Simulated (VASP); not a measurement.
SiC: vibrations by perturbation theory with PBE

The system is SiC.

```xyz
4
Lattice="3.1122 0.0000 0.0000 -1.5561 2.6952 0.0000 0.0000 0.0000 5.1084" Properties=species:S:1:pos:R:3 pbc="T T T"
Si    0.0000    1.7968    0.0233
Si    1.5561    0.8984    2.5775
C     0.0000    1.7968    1.9434
C     1.5561    0.8984    4.4976
```

| Quantity | Value |
| --- | --- |
| Program | VASP 6.6.1 |
| Task | vibrations by perturbation theory |
| Functional | PBE |
| Potentials or basis | VASP PAW PBE potentials, release 64 (Si, C) |
| Cutoff | 600 eV |
| k mesh | 12 × 12 × 6 |
| Occupations | gaussian, width 0.01 eV |
| Spin | no spin polarisation |
| Dipole correction | no |
| Further INCAR settings | ALGO = Normal; EDIFF = 1e-08; IBRION = 8; NSW = 1 |

```
Electronic dielectric tensor (diagonal)                 : 7.02, 7.02, 7.38
Born charges (mean of the diagonal)                     : Si +2.70; C -2.70 e
Highest phonon frequency at Γ, LO-TO splitting left out : 797 cm⁻¹
```

Phonon frequencies in cm⁻¹ (negative: imaginary):
```csv
q point,frequencies
"(0.000, 0.000, 0.000)",0 0 0 257 257 573 723 723 733 761 761 797
```

Electronic dielectric tensor:
```
7.02 0.00 0.00
0.00 7.02 0.00
0.00 0.00 7.38
```

Born effective charge tensors (e):
atom 1, Si
```
2.63 0.00 0.00
0.00 2.63 0.00
0.00 0.00 2.83
```
atom 2, Si
```
2.63 0.00 0.00
0.00 2.63 0.00
0.00 0.00 2.83
```
atom 3, C
```
-2.63  0.00  0.00
 0.00 -2.63  0.00
 0.00  0.00 -2.83
```
atom 4, C
```
-2.63  0.00  0.00
 0.00 -2.63  0.00
 0.00  0.00 -2.83
```

Run time: 31 min on 1 thread of Oxide Virtual Turin-like Processor, on a shared host, peak memory 0.67 GiB.

Caveat: the cell stands under pressure or tension, which shifts response properties.
